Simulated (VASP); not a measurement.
## CdHg2Te3: single point with PBE

CdHg2Te3:

```xyz
6
Lattice="3.9563 -2.4576 -0.1604 3.9563 2.4576 -0.1604 -0.4133 0.0000 10.5404" Properties=species:S:1:pos:R:3 pbc="T T T"
Cd    3.7496    0.5946    5.1098
Hg    2.3864   -1.6904    8.6725
Hg    1.1566    0.7671    1.7075
Te    1.9144   -1.1068    3.5233
Te    3.9563    0.0846   -0.1604
Te    1.6285    1.3508    6.8567
```

```yaml
Program: VASP 6.6.1
Task: single point
Functional: PBE
Potentials_or_basis: VASP PAW PBE potentials, release 64 (Cd, Hg, Te)
Cutoff: 520 eV
k_mesh: 6 × 6 × 2
Occupations: gaussian, width 0.1 eV
Spin: no spin polarisation
Dipole_correction: no
Further_INCAR_settings: ALGO = Normal; EDIFF = 1e-06; NBANDS = 36
```

| Property | Result |
| --- | --- |
| Pressure | 0.1 GPa |
| Largest force | 0.054 eV/Å |
| Band gap on the k mesh | 0.77 eV (least direct gap 0.84 eV) |

Forces in eV/Å, atoms in the order of the input:
```
Cd   0.000 -0.013  0.000
Hg  -0.002 -0.003 -0.009
Hg   0.002 -0.003  0.009
Te   0.029 -0.018  0.029
Te   0.000  0.054  0.000
Te  -0.029 -0.018 -0.029
```

Stress tensor (GPa, compression positive):
```
0.06 0.00 0.03
0.00 0.15 0.00
0.03 0.00 0.13
```

Levels at points of the mesh, in eV from the valence-band top:
| k point | band 23 | band 24 | band 25 | band 26 | band 27 | band 28 | band 29 | band 30 | band 31 | band 32 |
| --- | --- | --- | --- | --- | --- | --- | --- | --- | --- | --- |
| (0.00, 0.00, 0.00) | -1.08 | -0.83 | -0.48 | -0.25 | -0.07 | 0.77 | 2.26 | 2.26 | 3.05 | 3.50 |
| (0.50, 0.00, 0.00) | -2.03 | -1.66 | -1.30 | -0.84 | -0.61 | 0.92 | 1.80 | 2.20 | 2.84 | 4.37 |
| (0.50, 0.50, 0.00) | -2.08 | -1.96 | -1.27 | -1.21 | -1.14 | 1.26 | 1.78 | 1.80 | 2.47 | 4.00 |
| (0.00, 0.00, 0.50) | -0.99 | -0.97 | -0.50 | -0.37 | 0.00 | 1.65 | 1.66 | 2.25 | 2.82 | 4.39 |
| (0.50, 0.00, 0.50) | -2.31 | -1.67 | -1.33 | -0.85 | -0.61 | 1.19 | 1.77 | 2.69 | 2.77 | 4.10 |
| (0.50, 0.50, 0.50) | -2.10 | -1.97 | -1.92 | -1.20 | -0.82 | 1.23 | 1.79 | 2.13 | 2.91 | 3.34 |

It took 3 min on 1 thread of Intel Xeon 8481C, with other jobs on the host, peak memory 0.43 GiB.

Caveat: spin-orbit coupling is left out, which moves the levels of the heavy elements. A k mesh can miss the band edges.
